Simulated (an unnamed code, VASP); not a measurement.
# Si3Ni: VASP beside the unnamed code

```
CELL_PARAMETERS angstrom
-1.82855 1.82855 4.08456
1.82855 -1.82855 4.08456
1.82855 1.82855 -4.08456
ATOMIC_POSITIONS crystal
Si 0.50000 0.50000 0.00000
Si 0.25000 0.75000 0.50000
Si 0.75000 0.25000 0.50000
Ni 0.00000 0.00000 0.00000
```

Alike in both runs: task relaxation of cell and atoms; functional PBE; k mesh 6 × 6 × 6; occupations gaussian, width 0.1 eV; no spin polarisation.

```csv
,VASP,unnamed code
version,VASP 6.6.1,unnamed code
potentials or method,"VASP PAW PBE potentials, release 64 (Si, Ni)","scalar-relativistic, plane waves, PAW"
plane-wave cutoff (eV),600,420
valence electrons in the cell,22,30
```

VASP gave:

```
gap on the k mesh at the Fermi level, each at its own relaxed structure (eV)  : none
relaxed volume (Å³/atom)                                                      : 12.92
relaxed length of the cell vector where the two differ most in proportion (Å) : 4.465
```

Estimate the unnamed code's values.

gap on the k mesh at the Fermi level, each at its own relaxed structure (eV): none; relaxed volume (Å³/atom): 12.91; relaxed length of the cell vector where the two differ most in proportion (Å): 4.463.

A gap of «none» marks a metal or a gap that the smearing closes. VASP's potentials hold 22 valence electrons a cell and the unnamed code's 30, so a difference there can come from the potentials and not from the codes.

The k mesh is coarse, so the values compare programs but aren't converged.

How long it took:

|  | VASP | unnamed code |
| --- | --- | --- |
| wall time | not given | 8.5 s |
| run on | 1 core | 1 thread |
| processor | Intel Xeon 6975P-C (Granite Rapids) | Intel Xeon 6975P-C (Granite Rapids) |
| launch command | `mpirun -np 1 vasp_std > vasp.out` | `dft run input.yaml --threads 1 --pin off --max-ram 2560MiB --backend cpu --events-out ev --progress --plain --runs-dir out` |

Each run was timed once on a shared host, so it is rough. The unnamed code's time covers its whole relaxation, of 7 steps. The unnamed code was a development build. These times show the scale of the cost.
